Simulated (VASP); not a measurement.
Crystal: Ba2F3.

```xyz
10
Lattice="3.2586 1.8814 5.9312 -3.2586 1.8814 5.9312 0.0000 -3.7628 5.9312" Properties=species:S:1:pos:R:3 pbc="T T T"
Ba    0.0000    0.0000   15.1634
Ba    0.0000    0.0000   11.5271
Ba    0.0000    0.0000    2.6303
Ba    0.0000    0.0000    6.2666
F    -1.2627   -1.8814    7.4140
F     2.2607   -0.1529    7.4140
F    -0.9980    2.0342    7.4140
F     1.2627    1.8814   10.3796
F    -2.2607    0.1529   10.3796
F     0.9980   -2.0342   10.3796
```

| Property | Result |
| --- | --- |
| Program | VASP 6.6.1 |
| Task | relaxation of cell and atoms |
| Functional | PBE |
| Potentials or basis | VASP PAW PBE potentials, release 64 (Ba_sv, F) |
| Cutoff | 600 eV |
| k mesh | 3 × 3 × 3 |
| Occupations | gaussian, width 0.1 eV |
| Spin | no spin polarisation |

At the start: pressure 8.9 GPa; volume 21.82 Å³/atom.

Where does the relaxation end?

Over 11 steps the energy falls by 161.0 meV/atom and the volume is 25.13 Å³/atom (+15.2 %); space group R-3c (No. 167, to 0.1 Å) before and after.

Step by step:
| step | energy change (eV) | largest force (eV/Å) | pressure (GPa) | volume (Å³) |
| --- | --- | --- | --- | --- |
| 1 | 0.0000 | 0.5221 | 8.89 | 218.18 |
| 2 | -1.0535 | 0.4525 | -0.12 | 258.66 |
| 3 | -1.0548 | 0.4485 | -0.35 | 260.34 |
| 4 | -1.1347 | 0.4009 | -0.36 | 259.96 |
| 5 | -1.3422 | 0.2981 | -0.44 | 258.78 |
| 6 | -1.5493 | 0.1587 | -0.78 | 256.32 |
| 7 | -1.5770 | 0.0644 | 1.19 | 243.01 |
| 8 | -1.5894 | 0.0923 | 0.43 | 247.57 |
| 9 | -1.6086 | 0.0279 | 0.17 | 249.34 |
| 10 | -1.6086 | 0.0239 | 0.13 | 249.47 |
| 11 | -1.6101 | 0.0318 | -0.13 | 251.31 |

Final structure:
```
Ba F
1.0
     3.52991    2.03800    5.82223
    -3.52991    2.03800    5.82223
     0.00000   -4.07599    5.82223
Ba F
4 6
Direct
  0.86512 0.86512 0.86512
  0.63488 0.63488 0.63488
  0.13488 0.13488 0.13488
  0.36512 0.36512 0.36512
  0.02072 0.47928 0.75000
  0.75000 0.02072 0.47928
  0.47928 0.75000 0.02072
  0.97928 0.52072 0.25000
  0.25000 0.97928 0.52072
  0.52072 0.25000 0.97928
```

Caveat: the volume moved by over 15 % at a fixed basis, so the end points are rough.

The PBE cell relaxation behind this (10 atoms in its input) took 20 min of wall time on one MPI rank of AMD EPYC 7R43 (Zen 3). Launch command: `mpirun -np 1 vasp_std > vasp.out`. The host was shared with other jobs.
